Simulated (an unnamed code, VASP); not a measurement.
**Ni in VASP and in the unnamed code**

```
Ni
1.0
     7.04000    0.00000    0.00000
     0.00000    7.04000    0.00000
     0.00000    0.00000    3.52000
Ni
15
Cartesian
  6.9991 7.0290 0.0181
  0.0016 1.7430 1.7418
  1.7494 6.9932 1.8270
  1.7645 1.7606 3.4462
  6.9459 3.5612 0.0295
  7.0292 5.2576 1.8303
  1.7518 3.4425 1.7524
  1.7600 5.2823 3.4948
  3.5465 7.0381 0.0106
  3.5521 1.7732 1.7977
  5.2607 0.0021 1.7606
  5.2053 1.8669 0.0329
  3.5618 3.4850 3.5099
  3.4865 5.2922 1.7384
  5.2782 3.5698 1.7461
```

Alike in both runs: task single point; functional PBE; k mesh 1 × 1 × 1; collinear spin.

|  | VASP | unnamed code |
| --- | --- | --- |
| version | VASP 6.6.1 | unnamed-code development build ahead of 0.2.0 |
| potentials or method | VASP PAW PBE potentials, release 64 (Ni), cutoff 540 eV | plane waves, scalar-relativistic |
| occupations | fermi-dirac, width 0.1 eV | fermi-dirac |

|  | VASP | unnamed code | unnamed code less VASP |
| --- | --- | --- | --- |
| net moment per atom (μB) | 0.66 | 0.39 | -0.271 |
| size of the moment on the site where the two differ most (μB) | 0.66 | 0.00 | -0.664 |

The net moments are unlike, so the other rows may belong to different states. Site moments also hang on the region over which each program counts them. The unnamed code's warnings: seeded moment not kept, stability check not made.

The k mesh is coarse, so the values compare programs but aren't converged.
